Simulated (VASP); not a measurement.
# Fe5Co in VASP: further runs, part 2 of 2

VASP 6.6.1. The steps go on from the part before.

**4. Single point, PBE**

Input file INCAR:

```
PREC     = Accurate       # precision mode
ENCUT    = 400            # plane-wave cutoff, eV
EDIFF    = 1E-6           # SCF threshold, eV
ISMEAR   = -1             # smearing method
SIGMA    = 0.0905         # smearing width, eV
LREAL    = Auto         
LASPH    = True           # aspherical terms in the spheres
NELM     = 120            # most SCF steps
ALGO     = Normal         # electronic algorithm
ISIF     = 2              # what is computed and relaxed
LWAVE    = False          # write WAVECAR
LCHARG   = False          # write CHGCAR
GGA      = PE             # functional
NBANDS   = 116            # bands
ISYM     = -1           
GGA_COMPAT= False
```

Input file KPOINTS:

```
explicit points
1
Reciprocal
  0.25000000   0.25000000   0.25000000 1
```

Input file POSCAR:

```
Fe5Co
1.0
    6.5850490000     -0.2081250000      0.1148480000
   -0.2081250000      6.4634040000     -0.0780520000
    0.1148480000     -0.0780520000      6.5184220000
Fe Co
20 4
Direct
    0.0089892127      0.1826223352      0.3373142527
    0.8607188265      0.7894455846      0.1756731876
    0.4989194682      0.3613462930      0.5271929154
    0.7047334670      0.9888999265      0.4806038007
    0.3639194667      0.4855429883      0.8432808091
    0.5082087360      0.8362569876     -0.0026160053
    0.2019759116      0.0088171322     -0.0096928880
    0.3393816909      0.3470930777      0.1660427939
    0.6910497446      0.1544253788      0.1836196749
    0.8582365964      0.0196377214      0.8773514521
    0.5091760928      0.6904510334      0.3125313501
    0.3387425921      1.0193741823      0.3122708662
    0.1858993832      0.6746395874      0.1571887792
    0.1648308255      0.4876676061      0.4958532819
    0.5322203943      0.1730852344      0.8218165686
    1.0001764766      0.6542553458      0.8549542620
    0.1755710862      0.1877331284      0.6413585923
    0.6774988760      0.6827657197      0.6681728859
    0.7928275766      0.4659704249      0.3381831158
    0.0368296658      0.3285560591      0.9977498609
    0.3760108720      0.8285454934      0.6616485610
    0.8561761047      0.3198839053      0.6482762953
    0.0270452638      0.8183246345      0.5235217634
    0.6773654122      0.5084625602      1.0296247246
```

Potentials or basis: VASP PAW PBE potentials, release 64 (Fe, Co).

Launch:

```bash
cat potpaw_PBE.64/Fe/POTCAR potpaw_PBE.64/Co/POTCAR > POTCAR
mpirun -np 1 vasp_std > vasp.out
```

OUTCAR:

```text
PREC = Accurate
   ENCUT = 400
   EDIFF = 1E-6
   ISMEAR = -1
   LREAL = Auto
   LASPH = True
   NELM = 120
   ISIF = 2
   GGA = PE
   ISYM = -1

 ion  position               nearest neighbor table
   1  0.009  0.183  0.337-  17 2.30   9 2.35  19 2.39  14 2.39  22 2.41  20 2.42   4 2.46  12 2.47
                             8 2.59  23 2.69   7 2.80   2 2.86
   2  0.861  0.789  0.176-  13 2.31  24 2.32  19 2.38  16 2.42  10 2.48  11 2.50  23 2.55   4 2.56
                             6 2.67   9 2.67   7 2.83   1 2.86
   3  0.499  0.361  0.527-  15 2.32  19 2.33   5 2.36  14 2.41  17 2.44  18 2.49  22 2.54  11 2.57
                             8 2.61  12 2.76   4 2.84   9 2.88
   4  0.705  0.989  0.481-   9 2.24  18 2.35   1 2.46  23 2.48  11 2.50  22 2.54   2 2.56  21 2.60
                            12 2.71  15 2.74  10 2.81   3 2.84
   5  0.364  0.486  0.843-   8 2.30   3 2.36  15 2.37  24 2.43  20 2.51  21 2.54  17 2.58   6 2.60
                            18 2.60  13 2.64  14 2.66  16 2.69
   6  0.508  0.836  0.997-  11 2.28   7 2.37  21 2.38  24 2.47  15 2.48  13 2.51  18 2.59   5 2.60
                            12 2.60   9 2.61  10 2.63   2 2.67
   7  0.202  0.009  0.990-  12 2.31   6 2.37  20 2.40  10 2.41  13 2.44   8 2.57  15 2.58  17 2.59
                            21 2.67  16 2.72   1 2.80   2 2.83
   8  0.339  0.347  0.166-   5 2.30  20 2.30  12 2.34  13 2.41  24 2.54   7 2.57  14 2.58   1 2.59
                            11 2.60   3 2.61   9 2.71  15 2.79
   9  0.691  0.154  0.184-   4 2.24  19 2.30   1 2.35  10 2.42  24 2.53  12 2.55   6 2.61  15 2.62
[... 17 lines left out ...]
  18  0.677  0.683  0.668-  21 2.25   4 2.35   3 2.49  16 2.51  23 2.57   6 2.59   5 2.60  11 2.61
                            24 2.64  19 2.65  22 2.69  10 2.77
  19  0.793  0.466  0.338-  24 2.21   9 2.30  22 2.31   3 2.33   2 2.38   1 2.39  11 2.45  18 2.65
                            14 2.69  20 2.85  23 2.93  13 3.06
  20  0.037  0.329  0.998-   8 2.30  16 2.35  10 2.38   7 2.40   1 2.42   5 2.51  13 2.59  22 2.61
                            17 2.63  24 2.70   9 2.73  19 2.85
  21  0.376  0.829  0.662-  18 2.25   6 2.38  23 2.50   5 2.54  11 2.57   4 2.60  15 2.60  12 2.64
                             7 2.67  14 2.75  17 2.75  16 2.91
  22  0.856  0.320  0.648-  19 2.31  17 2.32   1 2.41  14 2.43  10 2.48  15 2.52   3 2.54   4 2.54
                            20 2.61  16 2.66  18 2.69  24 2.98
  23  0.027  0.818  0.524-  14 2.38  16 2.43   4 2.48  21 2.50   2 2.55  18 2.57  17 2.63   1 2.69
                            12 2.71  13 2.74  10 2.85  19 2.93
[... 138 lines left out ...]
   NGX = 21   NGY = 21   NGZ = 21

 number of electron     195.9999998 magnetization

 Free energy of the ion-electron system (eV)
  ---------------------------------------------------
  ext. energy  EPLUGINS =         0.00000000
  ---------------------------------------------------
  free energy    TOTEN  =      -184.77774009 eV

  energy without entropy =     -183.56912867  energy(sigma->0) =     -184.17343438

 E-fermi :   6.2159     XC(G=0): -13.0399

 val. band max:        6.2088926841   @ k =   0.2500   0.2500   0.2500
 cond. band min:       6.2303754564   @ k =   0.2500   0.2500   0.2500
 fundamental gap:      0.0214827722
 Fermi energy:         6.2158592937

 k-point     1 :       0.2500    0.2500    0.2500
  band No.  band energies     occupation
      1      -1.2859      2.00000
      2       0.2183      2.00000
      3       0.3750      2.00000
      4       0.4317      2.00000
      5       1.4362      2.00000
      6       1.5828      2.00000
[... 102 lines left out ...]
    109       6.6449      0.01731
    110       6.6748      0.01247
 [bands above 110 left out]

------------------------ aborting loop because EDIFF is reached ----------------------------------------

  FORCE on cell =-STRESS in cart. coord.  units (eV):
  Direction    XX          YY          ZZ          XY          YZ          ZX
  --------------------------------------------------------------------------------------
  -------------------------------------------------------------------------------------
  Total      -36.4961825    -30.1070641    -31.1853094     -2.8870949     -9.0512083      9.3080997
  in kB     -211.0707712   -174.1201628   -180.3560499    -16.6971259    -52.3464480     53.8321451
  external PRESSURE =    -188.5156613 kB  Pullay stress =       0.0000000 kB

 VOLUME and BASIS-vectors are now :
 -----------------------------------------------------------------------------
  energy-cutoff  :      400.00
  volume of cell :      277.03
      direct lattice vectors                 reciprocal lattice vectors
     6.585049000 -0.208125000  0.114848000     0.152058621  0.004864718 -0.002620869
    -0.208125000  6.463404000 -0.078052000     0.004864718  0.154895245  0.001769014
     0.114848000 -0.078052000  6.518422000    -0.002620869  0.001769014  0.153478722

 POSITION                                       TOTAL-FORCE (eV/Angst)
 -----------------------------------------------------------------------------------
      0.05993      1.15216      2.18554         0.561962     -1.132293     -0.627944
      5.52375      4.90966      1.18235        -0.323781      1.692185      0.187140
      3.27075      2.19054      3.46556         0.290069     -0.663108     -1.135913
      4.49009      6.20747      3.13653        -0.732191      0.698502      1.447058
      2.39222      2.99670      5.50076        -1.143692      0.868750     -0.504558
      3.28708      5.22145      6.49447         0.427728      0.138515     -0.161837
[... 16 lines left out ...]
      0.06791      5.24267      3.35177        -0.448626      0.753448     -0.585151
      4.35806      3.14311      0.23121        -0.329834     -0.735654     -1.982359
 -----------------------------------------------------------------------------------
    total drift:                               -0.003854     -0.005319      0.001398

  FREE ENERGIE OF THE ION-ELECTRON SYSTEM (eV)
  ---------------------------------------------------
  free  energy   TOTEN  =      -184.7777400916 eV

  energy  without entropy=     -183.5691286663  energy(sigma->0) =     -184.17343438
```

Wall time 3 min (1 thread of Intel Xeon 6975P-C (Granite Rapids), shared host); peak memory 0.29 GiB.

What came out:

```yaml
Free_energy: -184.7777 eV
Pressure: -18.9 GPa
Largest_force: 2.831 eV/Å
```

Forces in eV/Å, atoms in the order of the input:
```
Fe   0.562 -1.132 -0.628
Fe  -0.324  1.692  0.187
Fe   0.290 -0.663 -1.136
Fe  -0.732  0.699  1.447
Fe  -1.144  0.869 -0.505
Fe   0.428  0.139 -0.162
Fe  -0.091 -0.124 -0.277
Fe   0.951 -0.254  0.548
Fe  -0.691 -0.246 -1.526
Fe  -0.269 -0.918 -1.018
Fe   0.047 -0.552  1.176
Fe   0.490 -0.366  1.288
Fe   0.152 -0.247  0.418
Fe   0.560  1.447 -0.417
Fe  -0.300 -0.545  0.720
Fe   0.272  0.585 -0.812
Fe   0.704 -2.099  1.764
Fe   0.916 -1.127 -0.021
Fe   1.632  1.071  0.762
Fe  -1.104  0.506  0.065
Co  -1.148  0.711 -0.261
Co  -0.423  0.536  0.955
Co  -0.449  0.753 -0.585
Co  -0.330 -0.736 -1.982
```

Levels at points of the mesh, in eV from the Fermi level:
```csv
k point,band 96,band 97,band 98,band 99,band 100,band 101
"(0.25, 0.25, 0.25)",-0.11,-0.09,-0.01,0.01,0.10,0.12
```

Caveat: the atoms stand as in a frame of molecular dynamics; the run has no spin polarisation. Spin polarisation is off, so any magnetic state and its effect on volume and gap are missing.

**5. Single point, PBE**

Input file INCAR:

```
SYSTEM = Fe5Co
PREC = Accurate
ENCUT = 400
EDIFF = 1E-6
ISMEAR = -1
SIGMA = 0.05
LREAL = Auto
LASPH = .TRUE.
NELM = 120
ALGO = Normal
ISIF = 2
LWAVE = .FALSE.
LCHARG = .FALSE.
GGA = PE
ISYM = -1
NBANDS = 116
GGA_COMPAT = .FALSE.
```

KPOINTS is that of step 4.

Input file POSCAR:

```
Fe5Co
1.0
    6.5850490000     -0.2081250000      0.1148480000
   -0.2081250000      6.4634040000     -0.0780520000
    0.1148480000     -0.0780520000      6.5184220000
Fe Co
20 4
Direct
    0.0184923655      0.1739188756      0.3383927743
    0.8576472973      0.8204886772      0.1805841514
    0.4961886271      0.3461157987      0.5092115483
    0.6829014982      1.0012889823      0.4892679143
    0.3441387613      0.5049351184      0.8357221345
    0.5028305141      0.8398718946      0.9855962996
    0.2028927472      0.0114570204      0.9949046590
    0.3396327108      0.3528834391      0.1815862981
    0.6960407655      0.1622441534      0.1453009012
    0.8729640439     -0.0007921726      0.8444911966
    0.5138420872      0.6793663258      0.3328120156
    0.3443418410      0.0082852196      0.3302231286
    0.1772714383      0.6536239686      0.1707855656
    0.1839426500      0.5044526320      0.5079830811
    0.5241822886      0.1555729380      0.8403155689
    0.0132946831      0.6730497897      0.8496738957
    0.1727066035      0.1565588925      0.6667453759
    0.6989681380      0.6625484084      0.6643428633
    0.8137576365      0.4840823781      0.3348750910
    0.0081139433      0.3277200141      1.0088291817
    0.3627797018      0.8168348804      0.6508136590
    0.8499252556      0.3175503221      0.6530432092
    0.0208881890      0.8224486496      0.5152146939
    0.6728155226      0.5126258721     -0.0091941029
```

Launch:

```bash
cat potpaw_PBE.64/Fe/POTCAR potpaw_PBE.64/Co/POTCAR > POTCAR
mpirun -np 1 vasp_std > vasp.out
```

Wall time 3.1 min (1 thread of Intel Xeon 6975P-C (Granite Rapids), shared host); peak memory 0.3 GiB.

It converged, with:

* Free energy: -186.3679 eV
* Pressure: -23.7 GPa
* Largest force: 1.330 eV/Å

Forces on the atoms (eV/Å):
```
Fe  -0.255 -0.645 -0.233
Fe  -0.380  0.449 -0.475
Fe   0.752 -0.434  0.203
Fe  -0.210  0.252  0.386
Fe  -0.205 -0.834  0.142
Fe   0.509 -0.740  0.982
Fe  -0.671 -0.429  0.699
Fe   0.329 -0.920 -0.731
Fe  -0.287 -0.029  0.912
Fe  -0.915  0.083 -0.083
Fe  -0.104 -0.166 -0.262
Fe   0.331 -0.082  0.294
Fe   0.327  1.247 -0.196
Fe  -0.381 -0.871 -0.162
Fe  -0.321  0.699 -0.954
Fe   0.083 -0.611 -0.321
Fe   0.540  0.354 -0.276
Fe  -0.497  0.110 -0.094
Fe   1.050  0.209 -0.253
Fe   0.422  0.289 -0.174
Co  -0.100  1.209  0.326
Co  -0.043  0.624  0.376
Co  -0.096  0.702 -0.612
Co   0.122 -0.466  0.503
```

Stress tensor (GPa, compression positive):
```
-26.71  -1.76   5.51
 -1.76 -21.04  -4.13
  5.51  -4.13 -23.40
```

Levels at points of the mesh, in eV from the Fermi level:
| k point | band 95 | band 96 | band 97 | band 98 | band 99 | band 100 | band 101 | band 102 |
| --- | --- | --- | --- | --- | --- | --- | --- | --- |
| (0.25, 0.25, 0.25) | -0.20 | -0.12 | -0.08 | -0.04 | 0.03 | 0.08 | 0.15 | 0.19 |

Caveat: the atoms stand as in a frame of molecular dynamics; the run has no spin polarisation. Spin polarisation is off, so any magnetic state and its effect on volume and gap are missing.

**6. The runs side by side**

```csv
cell,smearing,pressure (GPa),largest force (eV/Å)
"as given, atomic positions A",fermi-dirac 0.0905 eV,-15.7,2.83
"as given, atomic positions B",fermi-dirac 0.0905 eV,-17.5,3.60
"as given, atomic positions C",fermi-dirac 0.0905 eV,-18.9,2.83
"as given, atomic positions D",fermi-dirac 0.05 eV,-23.7,1.33
```

Alike in all rows: task single point; level PBE; potentials or basis VASP PAW PBE potentials, release 64 (Fe, Co); no spin polarisation; k mesh 1 × 1 × 1, shifted; cutoff (eV) 400.

Caveats: the atoms stand as in a frame of molecular dynamics; the run has no spin polarisation.

Total energies depend on the potentials used, so only differences within one code and one set of settings carry meaning.
